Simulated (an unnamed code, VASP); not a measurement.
**One calculation of Hg, two programs**

```
Hg
1.0
     3.14744   -4.87374    0.00000
     3.14744    4.87374    0.00000
     0.00000    0.00000    6.38857
Hg
5
Direct
  0.50000 0.00000 0.25473
  0.00000 0.50000 0.74527
  0.00000 0.50000 0.25473
  0.50000 0.00000 0.74527
  0.00000 0.00000 0.00000
```

Alike in both runs: functional PBE; k mesh 8 × 8 × 6; occupations gaussian, width 0.1 eV; no spin polarisation.

The unnamed code relaxed the structure, and its values are those at the end. VASP's run is a single point on that final structure, the one shown.

```csv
,VASP,unnamed code
version,VASP 6.6.1,unnamed code
potentials or method,"VASP PAW PBE potentials, release 64 (Hg)","scalar-relativistic, plane waves, PAW"
plane-wave cutoff (eV),520,420
valence electrons in the cell,60,100
```

|  | VASP | unnamed code | unnamed code less VASP |
| --- | --- | --- | --- |
| gap on the k mesh at the Fermi level (eV) | none | none | - |
| pressure (GPa) | 0.0 | 0.0 | -0.05 |

A gap of «none» marks a metal or a gap that the smearing closes. VASP's potentials hold 60 valence electrons a cell and the unnamed code's 100, so a difference there can come from the potentials and not from the codes.

Neither program's run includes spin-orbit coupling.
